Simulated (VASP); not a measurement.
Ru, 2 atoms in the cell. Symmetry: P6_3/mmc, No. 194, hexagonal system. Conventional cell: a = 2.781 Å, b = 2.781 Å, c = 4.377 Å, α = 90.00°, β = 90.00°, γ = 120.00°. Within 3.6 Å of Ru (site symmetry -6m2) lie 12 Ru at 2.71 to 2.78 Å. 

* Program: VASP 6.6.1
* Task: single point
* Functional: LDA
* Potentials or basis: VASP PAW LDA potentials, release 64 (Ru_pv)
* Cutoff: 520 eV
* k mesh: 22 × 22 × 12
* Occupations: fermi-dirac, width 0.05 eV
* Spin: collinear spin, ferromagnetic start
* Starting moments: [1.0, 1.0] μB
* Dipole correction: no
* Further INCAR settings: ALGO = Normal; EDIFF = 1e-07; NBANDS = 25

Potentials or basis: VASP PAW LDA potentials, release 64 (Ru_pv).

Command:

```console
$ cat potpaw_LDA.64/Ru_pv/POTCAR > POTCAR
$ mpirun -np 1 vasp_std > vasp.out
```

Hardware: 1 thread of Intel Xeon 8259CL (shared host).

**Question.** Estimate the wall time of this run.

**Answer.** Wall time 6.5 min on 1 thread of Intel Xeon 8259CL, with other jobs on the host, peak memory 0.43 GiB. Counts: scf iterations 14, k points 364.
